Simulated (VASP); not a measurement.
Here is a VASP 6.6.1 calculation.

INCAR

```
PREC = Accurate
ENCUT = 520
EDIFF = 1E-6
ISMEAR = 0
SIGMA = 0.1
LREAL = F
LASPH = T
NELM = 80
ALGO = Normal
ISIF = 2
LWAVE = F
LCHARG = F
GGA = PS
NBANDS = 11
```

The input KPOINTS:

```
Automatic mesh
0
Gamma
  16 16 16
```

File POSCAR:

```
Pd
1.0
   -1.5771707939      1.5771707939      1.7186760839
    1.5771707939     -1.5771707939      1.7186760839
    1.5771707939      1.5771707939     -1.7186760839
Pd
1
Direct
    0.0000000000      0.0000000000      0.0000000000
```

Potentials or basis: VASP PAW PBE potentials, release 64 (Pd).

Launch:

```sh
$ cat potpaw_PBE.64/Pd/POTCAR > POTCAR
$ mpirun -np 1 vasp_std > vasp.out
```

Question: Predict the pressure.

Answer: -20.3 GPa.

Question: Predict the band gap on the k mesh.

Answer: Zero (bands 5 and 6 overlap by 1.24 eV).

Stress tensor (GPa, compression positive):
```
-20.89   0.00   0.00
  0.00 -20.89   0.00
  0.00   0.00 -19.20
```

Caveat: the cell differs from its parent crystal (strained); the cell stands under tension; the PAW data sets were made with another functional, which shifts forces and pressure a little.

Timing: the PBEsol single point behind this took 16 s on one MPI rank of Intel Xeon 6975P-C (Granite Rapids). The host was shared with other jobs, which can slow a run.
